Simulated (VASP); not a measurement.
# SiHC (Cm) in VASP: single point with PBE

Aim: the single point of SiHC with PBE.

Everything below comes from runs of VASP 6.6.1. Logs are shortened: lines on timing, memory, paths and dates and some standing lists are left out, and cuts for length are marked.

## 1. The cell of the first run

The structure is monoclinic, space group Cm (No. 8). The conventional cell has a = 6.044 Å, b = 3.158 Å, c = 5.461 Å, α = 90.00°, β = 103.15°, γ = 90.00°. Si (site symmetry m) has 4 C at 1.93 to 2.07 Å and 2 H at 2.01 to 2.19 Å within 2.6 Å. Si (site symmetry m) has 1 H at 1.48 Å and 3 C at 1.90 to 1.91 Å within 2.0 Å. H (site symmetry m) has 1 C at 1.11 Å within 1.5 Å. Within 2.3 Å of H (site symmetry m) lie 4 Si at 1.48 to 2.27 Å and 1 C at 2.16 Å and 2 H at 2.29 Å. C (site symmetry m) has 4 Si at 1.91 to 2.07 Å and 3 H at 2.42 to 2.44 Å within 2.5 Å. Within 1.5 Å of C (site symmetry m) lie 1 H at 1.11 Å.

## 2. Single point, PBE

Input file INCAR:

```
PREC = Accurate
ENCUT = 600
EDIFF = 1E-6
ISMEAR = 0
SIGMA = 0.1
LREAL = False
LASPH = True
NELM = 120
ALGO = Normal
ISIF = 2
LWAVE = False
LCHARG = False
GGA = PE
NBANDS = 18
GGA_COMPAT = False
```

Input file KPOINTS:

```
regular mesh
0
Gamma
  6 6 4
```

Input file POSCAR:

```
SiHC
1.0
    3.0217762682     -1.5791834301      0.0000000000
    3.0217762682      1.5791834301      0.0000000000
   -1.2422200439      0.0000000000      5.3179844171
Si H C
2 2 2
Direct
    0.0589823970      0.0589823970      0.1255779217
    0.7183605488      0.7183605488      0.6796477599
    0.3584357547      0.3584357547      0.4393531823
    0.9699630592      0.9699630592      0.7474098370
    0.7071504993      0.7071504993      0.0258246301
    0.1871101064      0.1871101064      0.4821866691
```

Potentials or basis: VASP PAW PBE potentials, release 64 (Si, H, C).

Started as:

```sh
> cat potpaw_PBE.64/Si/POTCAR potpaw_PBE.64/H/POTCAR potpaw_PBE.64/C/POTCAR > POTCAR
> mpirun -np 1 vasp_std > vasp.out
```

OUTCAR:

```text
PREC = Accurate
   ENCUT = 600
   EDIFF = 1E-6
   ISMEAR = 0
   LREAL = False
   LASPH = True
   NELM = 120
   ISIF = 2
   GGA = PE

 ion  position               nearest neighbor table
   1  0.059  0.059  0.126-   6 1.93   5 1.95   5 1.95   4 2.01   5 2.07   2 2.81
   2  0.718  0.718  0.680-   4 1.48   6 1.90   6 1.90   5 1.91   1 2.81
   3  0.358  0.358  0.439-   6 1.11
   4  0.970  0.970  0.747-   2 1.48   1 2.01
   5  0.707  0.707  0.026-   2 1.91   1 1.95   1 1.95   1 2.07
   6  0.187  0.187  0.482-   3 1.11   2 1.90   2 1.90   1 1.93

  LATTYP: Found a base centered monoclinic cell.
 ALAT       =     6.0435525364
 B/A-ratio  =     0.5226010432
 C/A-ratio  =     0.9036310495
 COS(beta)  =    -0.2274652641

  Lattice vectors:

 A1 = (   3.0217762682,  -1.5791834301,   0.0000000000)
 A2 = (   3.0217762682,   1.5791834301,   0.0000000000)
 A3 = (  -1.2422200439,   0.0000000000,   5.3179844171)

Analysis of symmetry for initial positions (statically):
=====================================================================
 Subroutine PRICEL returns:
 Original cell was already a primitive cell.

 Routine SETGRP: Setting up the symmetry group for a
 base centered monoclinic supercell.

 Subroutine GETGRP returns: Found  2 space group operations
 (whereof  2 operations were pure point group operations)
 out of a pool of  4 trial point group operations.

The static configuration has the point symmetry C_1h.

Analysis of symmetry for dynamics (positions and initial velocities):
=====================================================================
 Subroutine PRICEL returns:
 Original cell was already a primitive cell.

 Routine SETGRP: Setting up the symmetry group for a
 base centered monoclinic supercell.

 Subroutine GETGRP returns: Found  2 space group operations
 (whereof  2 operations were pure point group operations)
 out of a pool of  4 trial point group operations.

The dynamic configuration has the point symmetry C_1h.

 Subroutine INISYM returns: Found  2 space group operations
 (whereof  2 operations are pure point group operations),
 and found     1 'primitive' translations

----------------------------------------------------------------------------------------

                                     Primitive cell

  volume of cell :      50.7542

  direct lattice vectors                    reciprocal lattice vectors
     3.021776268 -1.579183430  0.000000000     0.165465592 -0.316619330  0.038650861
     3.021776268  1.579183430  0.000000000     0.165465592  0.316619330  0.038650861
    -1.242220044  0.000000000  5.317984417     0.000000000  0.000000000  0.188041168

  length of vectors
     3.409538403  3.409538403  5.461141721     0.359333482  0.359333482  0.188041168

  position of ions in fractional coordinates (direct lattice)
     0.058982397  0.058982397  0.125577922
     0.718360549  0.718360549  0.679647760
     0.358435755  0.358435755  0.439353182
     0.969963059  0.969963059  0.747409837
     0.707150499  0.707150499  0.025824630
     0.187110106  0.187110106  0.482186669

  ion indices of the primitive-cell ions
   primitive index   ion index
                 1           1
                 2           2
                 3           3
                 4           4
                 5           5
                 6           6

----------------------------------------------------------------------------------------

 KPOINTS: regular mesh

Automatic generation of k-mesh.
 Grid dimensions read from file:
 generate k-points for:    6    6    4

 Generating k-lattice:

  Cartesian coordinates                     Fractional coordinates (reciprocal lattice)
     0.027577599 -0.052769888  0.006441810     0.166666667  0.000000000  0.000000000
     0.027577599  0.052769888  0.006441810     0.000000000  0.166666667  0.000000000
     0.000000000  0.000000000  0.047010292     0.000000000  0.000000000  0.250000000

  Length of vectors
     0.059888914  0.059888914  0.047010292

  Shift w.r.t. Gamma in fractional coordinates (k-lattice)
     0.000000000  0.000000000  0.000000000

 Subroutine IBZKPT returns following result:
 ===========================================

 Found     47 irreducible k-points:

 Following reciprocal coordinates:
            Coordinates               Weight
  0.000000  0.000000  0.000000      1.000000
  0.166667  0.000000 -0.000000      4.000000
  0.333333  0.000000  0.000000      4.000000
  0.500000 -0.000000  0.000000      2.000000
  0.166667  0.166667 -0.000000      2.000000
  0.333333  0.166667  0.000000      4.000000
[... 16 lines left out ...]
 -0.333333  0.166667  0.250000      4.000000
 -0.166667  0.166667  0.250000      4.000000
 [... further k-points ...]
   k-points           NKPTS =     47   k-points in BZ     NKDIM =     47   number of bands    NBANDS=     18
   number of dos      NEDOS =    301   number of ions     NIONS =      6
   total plane-waves  NPLWV =  37632
   dimension x,y,z NGX =    28 NGY =   28 NGZ =   48
   dimension x,y,z NGXF=    56 NGYF=   56 NGZF=   96
   ions per type =               2   2   2
   NGX,Y,Z   is equivalent  to a cutoff of  13.65, 13.65, 14.61 a.u.
   NGXF,Y,Z  is equivalent  to a cutoff of  27.31, 27.31, 29.22 a.u.
 SYSTEM =  unknown system
   PREC   = accura    normal or accurate (medium, high low for compatibility)
   ISTART =      0    job   : 0-new  1-cont  2-samecut
   ICHARG =      2    charge: 1-file 2-atom 10-const
   ISPIN  =      1    spin polarized calculation?
   LNONCOLLINEAR =      F non collinear calculations
   LSORBIT =      F    spin-orbit coupling
   LASPH  =      T    aspherical Exc in radial PAW
   ENCUT  =  600.0 eV  44.10 Ry    6.64 a.u.   6.81  6.81 10.91*2*pi/ulx,y,z
   NELM   =    120;   NELMIN=  2; NELMDL= -5     # of ELM steps
   EDIFF  = 0.1E-05   stopping-criterion for ELM
   LREAL  =      F    real-space projection
   EDIFFG = 0.1E-04   stopping-criterion for IOM
   NSW    =      0    number of steps for IOM
   IBRION =     -1    ionic relax: 0-MD 1-quasi-New 2-CG
   NFREE  =      0    steps in history (QN), initial steepest desc. (CG)
   ISIF   =      2    stress and relaxation
   ISYM   =      2    0-nonsym 1-usesym 2-fastsym
   POTIM  = 0.5000    time-step for ionic-motion
   TEBEG  =    0.0;   TEEND  =   0.0 temperature during run
   PSTRESS=    0.0 pullay stress
   NELECT =      18.0000    total number of electrons
   NUPDOWN=      -1.0000    fix difference up-down
   EMIN   =  10.00;   EMAX   =-10.00  energy-range for DOS
   EFERMI =   0.00;   METHOD = LEGACY
   ISMEAR =     0;   SIGMA  =   0.10  broadening in eV -4-tet -1-fermi 0-gaus
   EFERMI_NEDOS =   21; number of points for ismear=-14 and -15
   IALGO  =     38    algorithm
   IMIX   =      4    mixing-type and parameters
     AMIX     =   0.40;   BMIX     =  1.00
     AMIX_MAG =   1.60;   BMIX_MAG =  1.00
  volume/ion in A,a.u.               =       8.46        57.08
  Fermi-wavevector in a.u.,A,eV,Ry     =   1.158800  2.189814 18.270129  1.342817
  Thomas-Fermi vector in A             =   2.295398
   LORBIT       =      0    0 simple, 1 ext, 2 COOP (PROOUT), +10 PAW based schemes
   GGA     = PE    functional components
   LHFCALC =     F    Hartree Fock is set to
   AEXX    =    0.0000 exact exchange contribution
   IVDW    =     0    specifies the selected vdW correction
   LEPSILON=     F    determine dielectric tensor
   LRPA    =     F    only Hartree local field effects (RPA)
 non-spin polarized calculation
 Gauss-broadening in eV      SIGMA  =   0.10
  energy-cutoff  :      600.00
  volume of cell :       50.75
 maximum number of plane-waves:      1707
   NGX = 13   NGY = 13   NGZ = 21

 number of electron      18.0000000 magnetization

 Free energy of the ion-electron system (eV)
  ---------------------------------------------------
  ext. energy  EPLUGINS =         0.00000000
  ---------------------------------------------------
  free energy    TOTEN  =       -34.81750805 eV

  energy without entropy =      -34.81750805  energy(sigma->0) =      -34.81750805

 E-fermi :   6.8030     XC(G=0): -10.9110

 val. band max:        6.4009409512   @ k =   0.0000   0.0000   0.5000
 cond. band min:       8.7636228845   @ k =   0.5000  -0.0000   0.5000
 fundamental gap:      2.3626819333
 Fermi energy:         6.8029535589

 k-point     1 :       0.0000    0.0000    0.0000
  band No.  band energies     occupation
      1      -8.5415      2.00000
      2      -5.2654      2.00000
      3      -2.6376      2.00000
      4       3.7283      2.00000
      5       4.7781      2.00000
      6       4.8981      2.00000
[... 10 lines left out ...]
     17      16.0755      0.00000
     18      17.6115      0.00000

 k-point     2 :       0.1667    0.0000   -0.0000
  band No.  band energies     occupation
      1      -8.1172      2.00000
      2      -4.9865      2.00000
      3      -2.2394      2.00000
      4       2.7828      2.00000
      5       3.0908      2.00000
      6       4.0217      2.00000
[... 10 lines left out ...]
     17      15.8656      0.00000
     18      17.1533      0.00000

 k-point     3 :       0.3333    0.0000    0.0000
  band No.  band energies     occupation
      1      -6.9136      2.00000
      2      -4.4230      2.00000
      3      -1.4347      2.00000
      4       0.5119      2.00000
      5       1.3786      2.00000
      6       3.0759      2.00000
[... 10 lines left out ...]
     17      17.5266      0.00000
     18      17.7251      0.00000

 k-point     4 :       0.5000   -0.0000    0.0000
  band No.  band energies     occupation
      1      -5.5919      2.00000
      2      -4.7366      2.00000
      3      -1.3084      2.00000
      4      -0.2635      2.00000
      5       1.3419      2.00000
      6       2.0157      2.00000
[... 375 lines left out ...]
      4      -0.2864      2.00000
      5       1.3435      2.00000
      6       2.6082      2.00000
[... 10 lines left out ...]
     17      17.6071      0.00000
     18      18.3745      0.00000

 k-point    23 :      -0.3333    0.1667    0.2500
  band No.  band energies     occupation
      1      -5.7135      2.00000
      2      -4.4025      2.00000
      3      -1.4628      2.00000
      4      -0.7431      2.00000
      5       0.8887      2.00000
      6       2.6688      2.00000
[... 10 lines left out ...]
     17      17.5988      0.00000
     18      19.0205      0.00000

 k-point    24 :      -0.1667    0.1667    0.2500
  band No.  band energies     occupation
      1      -7.0087      2.00000
      2      -5.1545      2.00000
      3      -0.9909      2.00000
      4       1.2638      2.00000
      5       1.7383      2.00000
      6       3.0355      2.00000
[... 10 lines left out ...]
     17      17.2553      0.00000
     18      18.3371      0.00000

 [... further k-points ...]

------------------------ aborting loop because EDIFF is reached ----------------------------------------

  FORCE on cell =-STRESS in cart. coord.  units (eV):
  Direction    XX          YY          ZZ          XY          YZ          ZX
  --------------------------------------------------------------------------------------
  -------------------------------------------------------------------------------------
  Total       -0.0285462     -0.0232890     -0.0390656      0.0000000      0.0000000     -0.0255801
  in kB       -0.9011292     -0.7351724     -1.2332002      0.0000000      0.0000000     -0.8074976
  external PRESSURE =      -0.9565006 kB  Pullay stress =       0.0000000 kB

 VOLUME and BASIS-vectors are now :
 -----------------------------------------------------------------------------
  energy-cutoff  :      600.00
  volume of cell :       50.75
      direct lattice vectors                 reciprocal lattice vectors
     3.021776268 -1.579183430  0.000000000     0.165465592 -0.316619330  0.038650861
     3.021776268  1.579183430  0.000000000     0.165465592  0.316619330  0.038650861
    -1.242220044  0.000000000  5.317984417     0.000000000  0.000000000  0.188041168

 POSITION                                       TOTAL-FORCE (eV/Angst)
 -----------------------------------------------------------------------------------
      0.20047      0.00000      0.66782         0.001087      0.000000      0.002176
      3.49718      0.00000      3.61436         0.016450      0.000000     -0.004661
      1.62045      0.00000      2.33647         0.020365      0.000000     -0.007461
      4.93358      0.00000      3.97471        -0.007039      0.000000     -0.003568
      4.24162      0.00000      0.13733        -0.005953      0.000000     -0.006950
      0.53183      0.00000      2.56426        -0.024910      0.000000      0.020465
 -----------------------------------------------------------------------------------
    total drift:                               -0.000163     -0.000000      0.000024

  FREE ENERGIE OF THE ION-ELECTRON SYSTEM (eV)
  ---------------------------------------------------
  free  energy   TOTEN  =       -34.8175080484 eV

  energy  without entropy=      -34.8175080483  energy(sigma->0) =      -34.81750805
```

Run time: 63 s. Hardware: 1 thread of Intel Xeon 8481C, shared host; peak memory 0.2 GiB.

Results:

- Free energy: -34.8175 eV
- Pressure: -0.1 GPa
- Largest force: 0.032 eV/Å
- Band gap on the k mesh: 2.36 eV (least direct gap 3.25 eV)

Forces in eV/Å, atoms in the order of the input:
```
Si   0.001  0.000  0.002
Si   0.016  0.000 -0.005
H    0.020  0.000 -0.007
H   -0.007  0.000 -0.004
C   -0.006  0.000 -0.007
C   -0.025  0.000  0.020
```

A k mesh can miss the band edges.
